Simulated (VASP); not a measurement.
Write the native input for VASP 6.6.1 that does the following.

- Task: single point
- Functional: LDA
- Potentials or basis: VASP PAW LDA potentials, release 64 (Ta_pv, N)
- Cutoff: 600 eV
- k mesh: 11 × 11 × 10
- Occupations: gaussian, width 0.1 eV
- Spin: no spin polarisation
- Dipole correction: no
- Further INCAR settings: ALGO = Normal; EDIFF = 1e-06; NBANDS = 15

The structure of TaN lies in POSCAR:

```
TaN
1.0
    2.9380000000      0.0000000000      0.0000000000
   -1.4690000000      2.5443826363      0.0000000000
    0.0000000000      0.0000000000      2.8830000000
Ta N
1 1
Direct
    0.3333330000      0.6666670000      0.5000000000
    0.0000000000      0.0000000000      0.0000000000
```

The input as run:

INCAR

```
SYSTEM = TaN
PREC = Accurate ; ENCUT = 600
EDIFF = 1E-6 ; ISMEAR = 0
SIGMA = 0.1 ; LREAL = .FALSE.
LASPH = .TRUE. ; NELM = 120
ALGO = Normal ; ISIF = 2
LWAVE = .FALSE. ; LCHARG = .FALSE.
NBANDS = 15 ; GGA_COMPAT = .FALSE.
```

KPOINTS

```
regular mesh
0
G
  11 11 10
  0 0 0
```

Potentials or basis: VASP PAW LDA potentials, release 64 (Ta_pv, N).

Launch:

```bash
$ cat potpaw_LDA.64/Ta_pv/POTCAR potpaw_LDA.64/N/POTCAR > POTCAR
$ mpirun -np 1 vasp_std > vasp.out
```

It gave:

```yaml
Pressure: -9.9 GPa
Band_gap_on_the_k_mesh: zero (bands 8 and 9 overlap by 0.49 eV)
```

Caveat: the cell stands under tension; spin-orbit coupling is left out, which moves the levels of the heavy elements.

It took 17 s on 1 thread of Intel Xeon 8481C, on a shared host, peak memory 0.16 GiB.
